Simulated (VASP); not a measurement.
# Cr (P6_3/mmc) in VASP: relaxation of shape and atoms at fixed volume with PBE

Aim: the relaxation of shape and atoms at fixed volume of Cr with PBE.

Everything below comes from runs of VASP 6.6.1. Logs are shortened: lines on timing, memory, paths and dates and some standing lists are left out, and cuts for length are marked.

## (1) The cell of the first run

It takes space group P6_3/mmc (No. 194, hexagonal). The conventional cell has a = 2.437 Å, b = 2.437 Å, c = 4.356 Å, α = 90.00°, β = 90.00°, γ = 120.00°. Within 3.2 Å of Cr (site symmetry -6m2) lie 12 Cr at 2.44 to 2.59 Å.

## (2) Relaxation of shape and atoms at fixed volume, PBE (volume scaled by 0.94)

INCAR reads:

```
SYSTEM = Cr
PREC = Accurate
ENCUT = 600
EDIFF = 1E-7
ISMEAR = 0
SIGMA = 0.1
LREAL = .FALSE.
LASPH = .TRUE.
NELM = 100
ALGO = Normal
ISIF = 4
LWAVE = .FALSE.
LCHARG = .FALSE.
GGA = PE
IBRION = 2
NSW = 50
EDIFFG = -0.01
```

KPOINTS reads:

```
regular mesh
0
G
  21 21 10
  0 0 0
```

POSCAR reads:

```
Cr
1.0
    2.4366012439      0.0000000000      0.0000000000
   -1.2183006220      2.1101585761      0.0000000000
    0.0000000000      0.0000000000      4.3563997462
Cr
2
Direct
    0.3333333333      0.6666666667      0.2500000000
    0.6666666667      0.3333333333      0.7500000000
```

Potentials or basis: VASP PAW PBE potentials, release 64 (Cr_pv).

Launch:

```bash
$ cat potpaw_PBE.64/Cr_pv/POTCAR > POTCAR
$ mpirun -np 1 vasp_std > vasp.out
```

OUTCAR:

```text
SYSTEM = Cr
   PREC = Accurate
   ENCUT = 600
   EDIFF = 1E-7
   ISMEAR = 0
   LREAL = .FALSE.
   LASPH = .TRUE.
   NELM = 100
   ISIF = 4
   GGA = PE
   IBRION = 2
   NSW = 50
   EDIFFG = -0.01

 ion  position               nearest neighbor table
   1  0.333  0.667  0.250-   2 2.59   2 2.59   2 2.59   2 2.59   2 2.59   2 2.59
   2  0.667  0.333  0.750-   1 2.59   1 2.59   1 2.59   1 2.59   1 2.59   1 2.59

  LATTYP: Found a hexagonal cell.
 ALAT       =     2.4366012439
 C/A-ratio  =     1.7879001569

  Lattice vectors:

 A1 = (   2.4366012439,   0.0000000000,   0.0000000000)
 A2 = (  -1.2183006220,   2.1101585761,   0.0000000000)
 A3 = (   0.0000000000,   0.0000000000,   4.3563997462)

Analysis of symmetry for initial positions (statically):
=====================================================================
 Subroutine PRICEL returns:
 Original cell was already a primitive cell.

 Routine SETGRP: Setting up the symmetry group for a
 hexagonal supercell.

 Subroutine GETGRP returns: Found 24 space group operations
 (whereof 12 operations were pure point group operations)
 out of a pool of 24 trial point group operations.

The static configuration has the point symmetry D_3d.
 The point group associated with its full space group is D_6h.

Analysis of symmetry for dynamics (positions and initial velocities):
=====================================================================
 Subroutine PRICEL returns:
 Original cell was already a primitive cell.

 Routine SETGRP: Setting up the symmetry group for a
 hexagonal supercell.

 Subroutine GETGRP returns: Found 24 space group operations
 (whereof 12 operations were pure point group operations)
 out of a pool of 24 trial point group operations.

The dynamic configuration has the point symmetry D_3d.
 The point group associated with its full space group is D_6h.

 Subroutine INISYM returns: Found 24 space group operations
 (whereof 12 operations are pure point group operations),
 and found     1 'primitive' translations

----------------------------------------------------------------------------------------

                                     Primitive cell

  volume of cell :      22.3989

  direct lattice vectors                    reciprocal lattice vectors
     2.436601244  0.000000000  0.000000000     0.410407736  0.236949017  0.000000000
    -1.218300622  2.110158576  0.000000000     0.000000000  0.473898034  0.000000000
     0.000000000  0.000000000  4.356399746     0.000000000  0.000000000  0.229547346

  length of vectors
     2.436601244  2.436601244  4.356399746     0.473898034  0.473898034  0.229547346

  position of ions in fractional coordinates (direct lattice)
     0.333333333  0.666666667  0.250000000
     0.666666667  0.333333333  0.750000000

  ion indices of the primitive-cell ions
   primitive index   ion index
                 1           1
                 2           2

----------------------------------------------------------------------------------------

 KPOINTS: regular mesh

Automatic generation of k-mesh.
 Grid dimensions read from file:
 generate k-points for:   21   21   10

 Generating k-lattice:

  Cartesian coordinates                     Fractional coordinates (reciprocal lattice)
     0.019543226  0.011283287  0.000000000     0.047619048  0.000000000  0.000000000
     0.000000000  0.022566573  0.000000000     0.000000000  0.047619048  0.000000000
     0.000000000  0.000000000  0.022954735     0.000000000  0.000000000  0.100000000

  Length of vectors
[... 49 lines left out ...]
   ISPIN  =      1    spin polarized calculation?
   LNONCOLLINEAR =      F non collinear calculations
   LSORBIT =      F    spin-orbit coupling
   LASPH  =      T    aspherical Exc in radial PAW
   ENCUT  =  600.0 eV  44.10 Ry    6.64 a.u.   4.87  4.87  8.70*2*pi/ulx,y,z
   NELM   =    100;   NELMIN=  2; NELMDL= -5     # of ELM steps
   EDIFF  = 0.1E-06   stopping-criterion for ELM
   LREAL  =      F    real-space projection
   EDIFFG = -.1E-01   stopping-criterion for IOM
   NSW    =     50    number of steps for IOM
   IBRION =      2    ionic relax: 0-MD 1-quasi-New 2-CG
   NFREE  =      1    steps in history (QN), initial steepest desc. (CG)
   ISIF   =      4    stress and relaxation
   ISYM   =      2    0-nonsym 1-usesym 2-fastsym
   POTIM  = 0.5000    time-step for ionic-motion
   TEBEG  =    0.0;   TEEND  =   0.0 temperature during run
   PSTRESS=    0.0 pullay stress
   NELECT =      24.0000    total number of electrons
   NUPDOWN=      -1.0000    fix difference up-down
   EMIN   =  10.00;   EMAX   =-10.00  energy-range for DOS
   EFERMI =   0.00;   METHOD = LEGACY
   ISMEAR =     0;   SIGMA  =   0.10  broadening in eV -4-tet -1-fermi 0-gaus
   EFERMI_NEDOS =   21; number of points for ismear=-14 and -15
   IALGO  =     38    algorithm
   IMIX   =      4    mixing-type and parameters
     AMIX     =   0.40;   BMIX     =  1.00
     AMIX_MAG =   1.60;   BMIX_MAG =  1.00
  volume/ion in A,a.u.               =      11.20        75.58
  Fermi-wavevector in a.u.,A,eV,Ry     =   1.675211  3.165690 38.182458  2.806331
  Thomas-Fermi vector in A             =   2.759870
   LORBIT       =      0    0 simple, 1 ext, 2 COOP (PROOUT), +10 PAW based schemes
   GGA     = PE    functional components
   LHFCALC =     F    Hartree Fock is set to
   AEXX    =    0.0000 exact exchange contribution
   IVDW    =     0    specifies the selected vdW correction
   LEPSILON=     F    determine dielectric tensor
   LRPA    =     F    only Hartree local field effects (RPA)
 conjugate gradient relaxation of ions
 non-spin polarized calculation
 Gauss-broadening in eV      SIGMA  =   0.10
  energy-cutoff  :      600.00
  volume of cell :       22.40
 maximum number of plane-waves:       766
 NGX is ok and might be reduce to    20
   NGX =  9   NGY =  9   NGZ = 17

--------------------------------------- Ionic step        1  -------------------------------------------

 number of electron      23.9999993 magnetization

 Free energy of the ion-electron system (eV)
  ---------------------------------------------------
  ext. energy  EPLUGINS =         0.00000000
  ---------------------------------------------------
  free energy    TOTEN  =       -18.16527567 eV

  energy without entropy =      -18.15086294  energy(sigma->0) =      -18.15806930

------------------------ aborting loop because EDIFF is reached ----------------------------------------

  FORCE on cell =-STRESS in cart. coord.  units (eV):
  Direction    XX          YY          ZZ          XY          YZ          ZX
  --------------------------------------------------------------------------------------
  -------------------------------------------------------------------------------------
  Total        2.2939094      2.2939094      2.1632104     -0.0000000     -0.0000000      0.0000000
  in kB      164.0814789    164.0814789    154.7326894     -0.0000000     -0.0000000      0.0000000
  external PRESSURE =     160.9652157 kB  Pullay stress =       0.0000000 kB

 VOLUME and BASIS-vectors are now :
 -----------------------------------------------------------------------------
  energy-cutoff  :      600.00
  volume of cell :       22.40
      direct lattice vectors                 reciprocal lattice vectors
     2.436601244  0.000000000  0.000000000     0.410407736  0.236949017  0.000000000
    -1.218300622  2.110158576  0.000000000     0.000000000  0.473898034  0.000000000
     0.000000000  0.000000000  4.356399746     0.000000000  0.000000000  0.229547346

 POSITION                                       TOTAL-FORCE (eV/Angst)
 -----------------------------------------------------------------------------------
     -0.00000      1.40677      1.08910         0.000000      0.000000      0.000000
      1.21830      0.70339      3.26730        -0.000000     -0.000000      0.000000
 -----------------------------------------------------------------------------------
    total drift:                               -0.000000      0.000000     -0.000000

  FREE ENERGIE OF THE ION-ELECTRON SYSTEM (eV)
  ---------------------------------------------------
  free  energy   TOTEN  =       -18.1652756653 eV

  energy  without entropy=      -18.1508629389  energy(sigma->0) =      -18.15806930

--------------------------------------- Ionic step        2  -------------------------------------------

 number of electron      23.9999992 magnetization

 Free energy of the ion-electron system (eV)
  ---------------------------------------------------
  ext. energy  EPLUGINS =         0.00000000
  ---------------------------------------------------
  free energy    TOTEN  =       -18.16538406 eV

  energy without entropy =      -18.15092343  energy(sigma->0) =      -18.15815375

 E-fermi :  11.2502     XC(G=0): -13.8304

 val. band max:       11.2480916855   @ k =   0.0476   0.0000   0.1000
 cond. band min:      11.2532075997   @ k =   0.3810   0.2381   0.0000
 fundamental gap:      0.0051159142
 Fermi energy:        11.2501795836

 k-point     1 :       0.0000    0.0000    0.0000
  band No.  band energies     occupation
      1     -32.0693      2.00000
      2     -31.2448      2.00000
      3     -31.0890      2.00000
      4     -31.0890      2.00000
      5     -31.0106      2.00000
      6     -31.0106      2.00000
[... 433 lines left out ...]
      3     -31.5220      2.00000
      4     -31.2748      2.00000
      5     -31.2318      2.00000
      6     -31.1361      2.00000
[... 8 lines left out ...]
     15      12.5134      0.00000
     16      12.8866      0.00000

 [... further k-points ...]
[... 5 lines left out ...]
  --------------------------------------------------------------------------------------
  -------------------------------------------------------------------------------------
  Total        2.2305501      2.2305501      2.2589828     -0.0000000      0.0000000      0.0000000
  in kB      159.5494413    159.5494413    161.5832053     -0.0000000      0.0000000      0.0000000
  external PRESSURE =     160.2273626 kB  Pullay stress =       0.0000000 kB

 VOLUME and BASIS-vectors are now :
 -----------------------------------------------------------------------------
  energy-cutoff  :      600.00
  volume of cell :       22.40
      direct lattice vectors                 reciprocal lattice vectors
     2.439164508 -0.000000000  0.000000000     0.409976447  0.236700012  0.000000000
    -1.219582254  2.112378428 -0.000000000     0.000000000  0.473400025  0.000000000
     0.000000000 -0.000000000  4.347248467    -0.000000000  0.000000000  0.230030560

 POSITION                                       TOTAL-FORCE (eV/Angst)
 -----------------------------------------------------------------------------------
     -0.00000      1.40825      1.08681         0.000000      0.000000      0.000000
      1.21958      0.70413      3.26044        -0.000000     -0.000000      0.000000
 -----------------------------------------------------------------------------------
    total drift:                               -0.000000      0.000000     -0.000000

  FREE ENERGIE OF THE ION-ELECTRON SYSTEM (eV)
  ---------------------------------------------------
  free  energy   TOTEN  =       -18.1653840604 eV

  energy  without entropy=      -18.1509234301  energy(sigma->0) =      -18.15815375

 reached required accuracy - stopping structural energy minimisation
```

Run time: 2.2 min. Hardware: 1 thread of Intel Xeon Platinum 8259CL at 2.50GHz (Skylake/Cascade Lake), shared host; peak memory 0.23 GiB.

What came out:

```
Free energy               : -18.1654 eV
Energy gained by relaxing : 0.1 meV/atom
Ionic steps               : 2
Pressure after relaxing   : 16.0 GPa
Band gap on the k mesh    : zero (band 12 reaches 12.26 eV, above the bottom of band 13 at 10.87 eV)
```

Stress tensor (GPa, compression positive):
```
15.95  0.00  0.00
 0.00 15.95  0.00
 0.00  0.00 16.16
```

Step by step:
| step | energy change (eV) | largest force (eV/Å) | pressure (GPa) | volume (Å³) |
| --- | --- | --- | --- | --- |
| 1 | 0.0000 | 0.0000 | 16.10 | 22.40 |
| 2 | -0.0001 | 0.0000 | 16.02 | 22.40 |

Final structure:
```cif
data_structure
_symmetry_space_group_name_H-M 'P 1'
_symmetry_Int_Tables_number 1
_cell_length_a 2.4392
_cell_length_b 2.4392
_cell_length_c 4.3472
_cell_angle_alpha 90.000
_cell_angle_beta 90.000
_cell_angle_gamma 120.000
_cell_volume 22.40
loop_
_atom_site_label
_atom_site_type_symbol
_atom_site_fract_x
_atom_site_fract_y
_atom_site_fract_z
_atom_site_occupancy
Cr1 Cr 0.33333 0.66667 0.25000 1
Cr2 Cr 0.66667 0.33333 0.75000 1
```

Caveat: the cell differs from its parent crystal (volume scaled by 0.94); the run has no spin polarisation.
